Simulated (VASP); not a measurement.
# Co (Fm-3m) in VASP: a series of runs

Aim: see how the results for Co move with the level of theory and the settings. Levels: PBE, HSE06. Tasks: single point.

All numbers are computed with VASP 6.6.1; they aren't measurements. Logs are shortened: lines on timing, memory, paths and dates and some standing lists are left out, and cuts for length are marked.

**1. The cell of the first run**

Symmetry: Fm-3m, No. 225, cubic system. Conventional cell: a = 3.450 Å, b = 3.450 Å, c = 3.450 Å, α = 90.00°, β = 90.00°, γ = 90.00°. Co (site symmetry m-3m) has 12 Co at 2.44 Å within 3.2 Å.

This isn't the form of Co at room conditions, which is hcp.

**2. Single point, PBE**

The input, INCAR:

```
SYSTEM = Co
PREC     = Accurate       ! precision mode
ENCUT    = 520            ! plane-wave cutoff, eV
EDIFF    = 1E-6           ! SCF threshold, eV
ISMEAR   = -1             ! smearing method
SIGMA    = 0.1            ! smearing width, eV
LREAL    = .FALSE.        ! projectors in reciprocal space
LASPH    = .TRUE.         ! aspherical terms in the spheres
NELM     = 80             ! most SCF steps
ALGO     = Normal         ! electronic algorithm
ISIF     = 2              ! what is computed and relaxed
LWAVE    = .FALSE.        ! write WAVECAR
LCHARG   = .TRUE.         ! write CHGCAR
GGA      = PE             ! functional
LELF     = .TRUE.         ! ELF
LVHAR    = .TRUE.       
NBANDS   = 10             ! bands
```

The input, KPOINTS:

```
regular mesh
0
G
  12 12 12
  0 0 0
```

The input, POSCAR:

```
Co
1.0
    0.0000000000      1.7250000000      1.7250000000
    1.7250000000      0.0000000000      1.7250000000
    1.7250000000      1.7250000000      0.0000000000
Co
1
Direct
    0.0000000000      0.0000000000      0.0000000000
```

Potentials or basis: VASP PAW PBE potentials, release 64 (Co).

The run is started by

```
> cat potpaw_PBE.64/Co/POTCAR > POTCAR
> mpirun -np 1 vasp_std > vasp.out
```

OUTCAR:

```text
SYSTEM = Co
   PREC = Accurate
   ENCUT = 520
   EDIFF = 1E-6
   ISMEAR = -1
   LREAL = .FALSE.
   LASPH = .TRUE.
   NELM = 80
   ISIF = 2
   GGA = PE

 ion  position               nearest neighbor table
   1  0.000  0.000  0.000-

  LATTYP: Found a face centered cubic cell.
 ALAT       =     3.4500000000

  Lattice vectors:

 A1 = (   0.0000000000,   1.7250000000,   1.7250000000)
 A2 = (   1.7250000000,   0.0000000000,   1.7250000000)
 A3 = (   1.7250000000,   1.7250000000,   0.0000000000)

Analysis of symmetry for initial positions (statically):
=====================================================================
 Subroutine PRICEL returns:
 Original cell was already a primitive cell.

 Routine SETGRP: Setting up the symmetry group for a
 face centered cubic supercell.

 Subroutine GETGRP returns: Found 48 space group operations
 (whereof 48 operations were pure point group operations)
 out of a pool of 48 trial point group operations.

The static configuration has the point symmetry O_h .

Analysis of symmetry for dynamics (positions and initial velocities):
=====================================================================
 Subroutine PRICEL returns:
 Original cell was already a primitive cell.

 Routine SETGRP: Setting up the symmetry group for a
 face centered cubic supercell.

 Subroutine GETGRP returns: Found 48 space group operations
 (whereof 48 operations were pure point group operations)
 out of a pool of 48 trial point group operations.

The dynamic configuration has the point symmetry O_h .

 Subroutine INISYM returns: Found 48 space group operations
 (whereof 48 operations are pure point group operations),
 and found     1 'primitive' translations

----------------------------------------------------------------------------------------

                                     Primitive cell

  volume of cell :      10.2659

  direct lattice vectors                    reciprocal lattice vectors
     0.000000000  1.725000000  1.725000000    -0.289855072  0.289855072  0.289855072
     1.725000000  0.000000000  1.725000000     0.289855072 -0.289855072  0.289855072
     1.725000000  1.725000000  0.000000000     0.289855072  0.289855072 -0.289855072

  length of vectors
     2.439518395  2.439518395  2.439518395     0.502043712  0.502043712  0.502043712

  position of ions in fractional coordinates (direct lattice)
     0.000000000  0.000000000  0.000000000

  ion indices of the primitive-cell ions
   primitive index   ion index
[... 72 lines left out ...]
   NELM   =     80;   NELMIN=  2; NELMDL= -5     # of ELM steps
   EDIFF  = 0.1E-05   stopping-criterion for ELM
   LREAL  =      F    real-space projection
   EDIFFG = 0.1E-04   stopping-criterion for IOM
   NSW    =      0    number of steps for IOM
   IBRION =     -1    ionic relax: 0-MD 1-quasi-New 2-CG
   NFREE  =      0    steps in history (QN), initial steepest desc. (CG)
   ISIF   =      2    stress and relaxation
   ISYM   =      2    0-nonsym 1-usesym 2-fastsym
   POTIM  = 0.5000    time-step for ionic-motion
   TEBEG  =    0.0;   TEEND  =   0.0 temperature during run
   PSTRESS=    0.0 pullay stress
   NELECT =       9.0000    total number of electrons
   NUPDOWN=      -1.0000    fix difference up-down
   EMIN   =  10.00;   EMAX   =-10.00  energy-range for DOS
   EFERMI =   0.00;   METHOD = LEGACY
   ISMEAR =    -1;   SIGMA  =   0.10  broadening in eV -4-tet -1-fermi 0-gaus
   EFERMI_NEDOS =   21; number of points for ismear=-14 and -15
   IALGO  =     38    algorithm
   IMIX   =      4    mixing-type and parameters
     AMIX     =   0.40;   BMIX     =  1.00
     AMIX_MAG =   1.60;   BMIX_MAG =  1.00
  volume/ion in A,a.u.               =      10.27        69.28
  Fermi-wavevector in a.u.,A,eV,Ry     =   1.566835  2.960889 33.401916  2.454972
  Thomas-Fermi vector in A             =   2.669104
   LORBIT       =      0    0 simple, 1 ext, 2 COOP (PROOUT), +10 PAW based schemes
   GGA     = PE    functional components
   LHFCALC =     F    Hartree Fock is set to
   AEXX    =    0.0000 exact exchange contribution
   IVDW    =     0    specifies the selected vdW correction
   LEPSILON=     F    determine dielectric tensor
   LRPA    =     F    only Hartree local field effects (RPA)
 non-spin polarized calculation
  energy-cutoff  :      520.00
  volume of cell :       10.27
 maximum number of plane-waves:       291
   NGX =  9   NGY =  9   NGZ =  9

 number of electron       8.9999993 magnetization

 Free energy of the ion-electron system (eV)
  ---------------------------------------------------
  ext. energy  EPLUGINS =         0.00000000
  ---------------------------------------------------
  free energy    TOTEN  =        -6.87752650 eV

  energy without entropy =       -6.80296294  energy(sigma->0) =       -6.84024472

 E-fermi :  10.9238     XC(G=0): -13.7521

 val. band max:       10.8941379805   @ k =  -0.4167   0.4167   0.0000
 cond. band min:      10.9247788453   @ k =   0.3333   0.0833   0.0000
 fundamental gap:      0.0306408648
 Fermi energy:        10.9238263310

 k-point     1 :       0.0000    0.0000    0.0000
  band No.  band energies     occupation
      1       1.8162      2.00000
      2       9.0100      2.00000
      3       9.0100      2.00000
      4       9.0100      2.00000
      5      10.3663      1.99245
      6      10.3663      1.99245
      7      34.4978      0.00000
      8      39.5107      0.00000
      9      39.5107      0.00000
     10      39.5107      0.00000
[... 287 lines left out ...]
 k-point    24 :      -0.4167    0.1667    0.0000
  band No.  band energies     occupation
      1       6.7086      2.00000
      2       8.3450      2.00000
      3       9.1240      2.00000
      4       9.4020      2.00000
      5      11.1150      0.25746
      6      13.9741      0.00000
      7      18.5690      0.00000
      8      28.7875      0.00000
      9      33.9087      0.00000
     10      34.6083      0.00000

 [... further k-points ...]
[... 5 lines left out ...]
  --------------------------------------------------------------------------------------
  -------------------------------------------------------------------------------------
  Total        0.0574346      0.0574346      0.0574346      0.0000000      0.0000000      0.0000000
  in kB        8.9636902      8.9636902      8.9636902      0.0000000      0.0000000      0.0000000
  external PRESSURE =       8.9636902 kB  Pullay stress =       0.0000000 kB

 VOLUME and BASIS-vectors are now :
 -----------------------------------------------------------------------------
  energy-cutoff  :      520.00
  volume of cell :       10.27
      direct lattice vectors                 reciprocal lattice vectors
     0.000000000  1.725000000  1.725000000    -0.289855072  0.289855072  0.289855072
     1.725000000  0.000000000  1.725000000     0.289855072 -0.289855072  0.289855072
     1.725000000  1.725000000  0.000000000     0.289855072  0.289855072 -0.289855072

 POSITION                                       TOTAL-FORCE (eV/Angst)
 -----------------------------------------------------------------------------------
      0.00000      0.00000      0.00000        -0.000000      0.000000     -0.000000
 -----------------------------------------------------------------------------------
    total drift:                                0.000000     -0.000000     -0.000000

  FREE ENERGIE OF THE ION-ELECTRON SYSTEM (eV)
  ---------------------------------------------------
  free  energy   TOTEN  =        -6.8775265026 eV

  energy  without entropy=       -6.8029629443  energy(sigma->0) =       -6.84024472
```

OSZICAR:

```text
N       E                     dE             d eps       ncg     rms          rms(c)
DAV:   1     0.219742487673E+02    0.21974E+02   -0.41663E+03  1448   0.107E+03
DAV:   2    -0.745168905576E+01   -0.29426E+02   -0.27947E+02  1474   0.155E+02
DAV:   3    -0.815695360638E+01   -0.70526E+00   -0.70271E+00  1616   0.300E+01
DAV:   4    -0.816485779088E+01   -0.79042E-02   -0.79023E-02  1662   0.276E+00
DAV:   5    -0.816509695656E+01   -0.23917E-03   -0.23916E-03  1698   0.407E-01    0.106E+01
DAV:   6    -0.709959119052E+01    0.10655E+01   -0.14588E+01  1578   0.569E+01    0.350E+00
DAV:   7    -0.689791637168E+01    0.20167E+00   -0.16275E+00  1592   0.183E+01    0.133E+00
DAV:   8    -0.688046183939E+01    0.17455E-01   -0.22282E-02  2076   0.159E+00    0.440E-01
DAV:   9    -0.687751912145E+01    0.29427E-02   -0.25884E-03  2086   0.358E-01    0.711E-02
DAV:  10    -0.687752836695E+01   -0.92455E-05   -0.15911E-05  1588   0.576E-02    0.289E-02
DAV:  11    -0.687752623865E+01    0.21283E-05   -0.87069E-07  1008   0.941E-03    0.328E-03
DAV:  12    -0.687752650259E+01   -0.26394E-06   -0.53401E-08   748   0.310E-03
   1 F= -.68775265E+01 E0= -.68402447E+01  d E =-.745636E-01
```

Wall time 11 s (1 thread of Intel Xeon 8259CL, shared host); peak memory 0.12 GiB.

What came out:

```yaml
Free_energy: -6.8775 eV
Pressure: 0.9 GPa
Band_gap_on_the_k_mesh: zero (an odd number of electrons rules out a gap without spin polarisation)
```

Levels at points of the mesh, in eV from the Fermi level:
| k point | band 1 | band 2 | band 3 | band 4 | band 5 | band 6 | band 7 | band 8 |
| --- | --- | --- | --- | --- | --- | --- | --- | --- |
| (0.00, 0.00, 0.00) | -9.11 | -1.91 | -1.91 | -1.91 | -0.56 | -0.56 | 23.57 | 28.59 |
| (0.50, 0.00, 0.00) | -4.86 | -1.98 | -1.98 | -0.11 | 0.36 | 0.36 | 7.27 | 22.15 |
| (0.50, 0.50, 0.00) | -4.83 | -4.16 | 0.34 | 0.59 | 0.59 | 2.85 | 10.78 | 15.78 |

Caveat: the run has no spin polarisation. Spin polarisation is off, so any magnetic state and its effect on volume and gap are missing.

**3. Single point, HSE06**

This run uses another cell than the first one, of 9.44 Å³/atom.

The input, POSCAR:

```
Co
1.0
    0.0000000000      1.6777157252      1.6777157252
    1.6777157252      0.0000000000      1.6777157252
    1.6777157252      1.6777157252      0.0000000000
Co
1
Direct
    0.0000000000      0.0000000000      0.0000000000
```

The input, INCAR.step1:

```
  ALGO = Normal
  EDIFF = 1E-5
  ENCUT = 520
  GGA = PE
  ISIF = 2
  ISMEAR = -1
  LASPH = True
  LCHARG = False
  LREAL = False
  LWAVE = True
  NBANDS = 10
  NELM = 100
  PREC = Accurate
  SIGMA = 0.1
```

The input, INCAR.step2:

```
  ALGO = Normal
  EDIFF = 1E-6
  ENCUT = 520
  GGA = PE
  HFSCREEN = 0.2079
  ISIF = 2
  ISMEAR = -1
  ISTART = 1
  LASPH = True
  LCHARG = False
  LHFCALC = True
  LREAL = False
  LWAVE = False
  NBANDS = 10
  NELM = 100
  PREC = Accurate
  PRECFOCK = Normal
  SIGMA = 0.1
```

The input, KPOINTS:

```
k-points
0
Gamma
  6 6 6
```

Potentials or basis: VASP PAW PBE potentials, release 64 (Co).

The run is started by

```
> cat potpaw_PBE.64/Co/POTCAR > POTCAR
> cp INCAR.step1 INCAR
> mpirun -np 1 vasp_std > vasp.out
> cp INCAR.step2 INCAR
> mpirun -np 1 vasp_std > vasp.out
```

Run time: 8.7 min. Hardware: 1 thread of Intel Xeon 8259CL, shared host; peak memory 0.22 GiB.

Results (log left out):

| Item | Value |
| --- | --- |
| Free energy | -7.9435 eV |
| Pressure | 17.8 GPa |
| Band gap on the k mesh | zero (an odd number of electrons rules out a gap without spin polarisation) |

Levels at points of the mesh, in eV from the Fermi level:
```tsv
k point	band 2	band 3	band 4	band 5	band 6	band 7
(0.00, 0.00, 0.00)	-2.50	-2.50	-2.50	-1.85	-1.85	25.87
(0.50, 0.00, 0.00)	-3.25	-3.25	0.16	0.60	0.60	9.62
(0.50, 0.50, 0.00)	-5.40	-0.69	1.43	1.43	3.66	13.02
```

Caveat: the k points lie up to 0.54 Å⁻¹ apart, too coarse for converged energies and pressures of a metal; the PAW data sets were made with another functional, which shifts forces and pressure a little; the run has no spin polarisation. Spin polarisation is off, so any magnetic state and its effect on volume and gap are missing.

**4. Single point, HSE06**

This run uses another cell than the first one, of 9.44 Å³/atom.

POSCAR is that of step 3.

The input, INCAR.step1:

```
SYSTEM = Co
PREC = Accurate
ENCUT = 520
EDIFF = 1E-5
ISMEAR = -1
SIGMA = 0.1
LREAL = .FALSE.
LASPH = .TRUE.
NELM = 80
ALGO = Normal
ISIF = 2
LWAVE = .TRUE.
LCHARG = .FALSE.
GGA = PE
NBANDS = 10
```

The input, INCAR.step2:

```
SYSTEM = Co
PREC = Accurate
ENCUT = 520
EDIFF = 1E-7
ISMEAR = -1
SIGMA = 0.1
LREAL = .FALSE.
LASPH = .TRUE.
NELM = 80
ALGO = Normal
ISIF = 2
LWAVE = .FALSE.
LCHARG = .FALSE.
GGA = PE
LHFCALC = .TRUE.
HFSCREEN = 0.2079
PRECFOCK = Normal
ISTART = 1
NBANDS = 10
```

The input, KPOINTS:

```
Automatic mesh
0
G
  6 6 6
  0 0 0
```

The run is started by

```
> cat potpaw_PBE.64/Co/POTCAR > POTCAR
> cp INCAR.step1 INCAR
> mpirun -np 1 vasp_std > vasp.out
> cp INCAR.step2 INCAR
> mpirun -np 1 vasp_std > vasp.out
```

Run time: 10 min. Hardware: 1 thread of Intel Xeon 8259CL, shared host; peak memory 0.22 GiB.

The run converged. Its results:

* Free energy: -7.9435 eV
* Pressure: 17.8 GPa
* Band gap on the k mesh: zero (an odd number of electrons rules out a gap without spin polarisation)

Levels at points of the mesh, in eV from the Fermi level:
| k point | band 2 | band 3 | band 4 | band 5 | band 6 | band 7 |
| --- | --- | --- | --- | --- | --- | --- |
| (0.00, 0.00, 0.00) | -2.50 | -2.50 | -2.50 | -1.85 | -1.85 | 25.87 |
| (0.50, 0.00, 0.00) | -3.25 | -3.25 | 0.16 | 0.60 | 0.60 | 9.62 |
| (0.50, 0.50, 0.00) | -5.40 | -0.69 | 1.43 | 1.43 | 3.66 | 13.02 |

Caveat: the k points lie up to 0.54 Å⁻¹ apart, too coarse for converged energies and pressures of a metal; the PAW data sets were made with another functional, which shifts forces and pressure a little; the run has no spin polarisation.
